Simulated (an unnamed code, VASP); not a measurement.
# Two plane-wave programs on BeTe

Contents of POSCAR:

```
BeTe
1.0
    0.0000000000      2.6803100000      2.6803100000
    2.6803100000      0.0000000000      2.6803100000
    2.6803100000      2.6803100000      0.0000000000
Be Te
1 1
Direct
    0.5000000000      0.5000000000      0.5000000000
    0.0000000000      0.0000000000      0.0000000000
```

INCAR.step1

```
PREC     = Accurate       # precision mode
ENCUT    = 600            # plane-wave cutoff, eV
EDIFF    = 1E-5           # SCF threshold, eV
ISMEAR   = -1             # smearing method
SIGMA    = 0.05           # smearing width, eV
LREAL    = False          # projectors in reciprocal space
LASPH    = True           # aspherical terms in the spheres
NELM     = 60             # most SCF steps
ALGO     = Normal         # electronic algorithm
LWAVE    = True           # write WAVECAR
LCHARG   = False          # write CHGCAR
GGA      = PE             # functional
NBANDS   = 11             # bands
```

INCAR.step2

```
PREC     = Accurate       # precision mode
ENCUT    = 600            # plane-wave cutoff, eV
EDIFF    = 1E-6           # SCF threshold, eV
ISMEAR   = -1             # smearing method
SIGMA    = 0.05           # smearing width, eV
LREAL    = False          # projectors in reciprocal space
LASPH    = True           # aspherical terms in the spheres
NELM     = 60             # most SCF steps
ALGO     = Normal         # electronic algorithm
ISIF     = 3              # what is computed and relaxed
LWAVE    = False          # write WAVECAR
LCHARG   = False          # write CHGCAR
GGA      = PE             # functional
LHFCALC  = True           # exact exchange
AEXX     = 0.25           # exact-exchange fraction
PRECFOCK = Normal       
IBRION   = 2              # ionic algorithm
NSW      = 60             # ionic steps
EDIFFG   = -0.01          # ionic threshold
ISTART   = 1
```

File KPOINTS:

```
Automatic mesh
0
Gamma
  5 5 5
```

The input input.yaml:

```yaml
crystal:
  lattice:
    - [0.0, 2.68031, 2.68031]
    - [2.68031, 0.0, 2.68031]
    - [2.68031, 2.68031, 0.0]
  atoms:
    - { symbol: Be, position: [0.5, 0.5, 0.5] }
    - { symbol: Te, position: [0.0, 0.0, 0.0] }
hamiltonian:
  xc: pbe0
  pseudopotentials: { kind: paw }
kpoints:
  mp_grid: { grid: [5, 5, 5] }
scf:
  occupations: { method: fermi_dirac, width: 0.05 }
output:
  forces: true
  stress: true
  eigenvalues: true
relax:
  f_tol: 0.01
  max_steps: 40
  cell: { stress_tol: 0.05 }
```

Alike in both runs: task relaxation of cell and atoms; functional PBE0; k mesh 5 × 5 × 5; occupations fermi-dirac, width 0.05 eV; no spin polarisation.

|  | VASP | unnamed code |
| --- | --- | --- |
| version | VASP 6.6.1 | unnamed code |
| potentials or method | VASP PAW PBE potentials, release 64 (Be, Te) | unnamed-code PAW |
| plane-wave cutoff (eV) | 600 | 420 |
| valence electrons in the cell | 8 | 18 |

```tsv
	VASP	unnamed code	unnamed code less VASP
gap on the k mesh at the Fermi level, each at its own relaxed structure (eV)	none	none	-
relaxed volume (Å³/atom)	18.99	19.08	+0.090
relaxed length of the cell vector where the two differ most in proportion (Å)	3.773	3.779	+0.0060
```

A gap of «none» marks a metal or a gap that the smearing closes. VASP's potentials hold 8 valence electrons a cell and the unnamed code's 18, so a difference there can come from the potentials and not from the codes.

The k mesh is coarse, so the values compare programs but aren't converged. Neither program's run includes spin-orbit coupling. Noted on the unnamed code's run: the plane-wave basis is chosen anew once the cell has moved, so the energies of steps on either side of that aren't comparable.

Run times:

- unnamed code: 38 s of wall time on 2 threads of an Arm Neoverse V1, started by `dft run input.yaml --threads 2 --pin off --max-ram 5632MiB --backend cpu --events-out ev --progress --plain --runs-dir out`.

Each time is that of a single run on a host shared with other jobs, which can slow it. The unnamed code's time covers its whole relaxation, of 4 steps. The unnamed code was a development build.
